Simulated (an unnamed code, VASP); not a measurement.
## Cr in VASP and in the unnamed code

```xyz
3
Lattice="2.8486 0.0000 0.0000 0.0000 2.8486 0.0000 0.0000 0.0000 18.8486" Properties=species:S:1:pos:R:3 pbc="T T T"
Cr    0.0000    0.0000    8.0000
Cr    1.4243    1.4243    9.4243
Cr    0.0000    0.0000   10.8486
```

Alike in both runs: task single point; functional PBE; k mesh 14 × 14 × 1; occupations fermi-dirac, width 0.1 eV; collinear spin.

|  | VASP | unnamed code |
| --- | --- | --- |
| version | VASP 6.6.1 | unnamed code |
| potentials or method | VASP PAW PBE potentials, release 64 (Cr_pv) | PAW with the unnamed code's default frozen-core files, scalar-relativistic |
| plane-wave cutoff (eV) | 520 | 420 |
| valence electrons in the cell | 36 | 42 |

```tsv
	VASP	unnamed code	unnamed code less VASP
rms of the force components (eV/Å)	0.153	0.139	-0.0140
net moment per atom (μB)	1.48	1.48	-0.005
size of the moment on the site where the two differ most (μB)	2.85	2.65	-0.196
```

Site moments also hang on the region over which each program counts them. Atom by atom the forces differ by 0.014 eV/Å (rms over components). With one functional, cell and mesh, what is left measures potentials, basis and numerics. VASP's potentials hold 36 valence electrons a cell and the unnamed code's 42, so a difference there can come from the potentials and not from the codes. The unnamed code's warnings: seeded moment not kept.

Cost of the runs:

|  | VASP | unnamed code |
| --- | --- | --- |
| wall time | not given | 31 s |
| run on | 1 core | 2 threads |
| processor | Intel Xeon 8259CL | Arm Neoverse V1 |
| launch command | `mpirun -np 1 vasp_std > vasp.out` | `dft run input.yaml --threads 2 --pin off --max-ram 6144MiB --backend cpu --events-out ev --progress --plain --runs-dir out` |

Each time is that of a single run on a host shared with other jobs, which can slow it. A run may also have computed things that aren't shown. The unnamed code was a development build. These times show the scale of the cost.
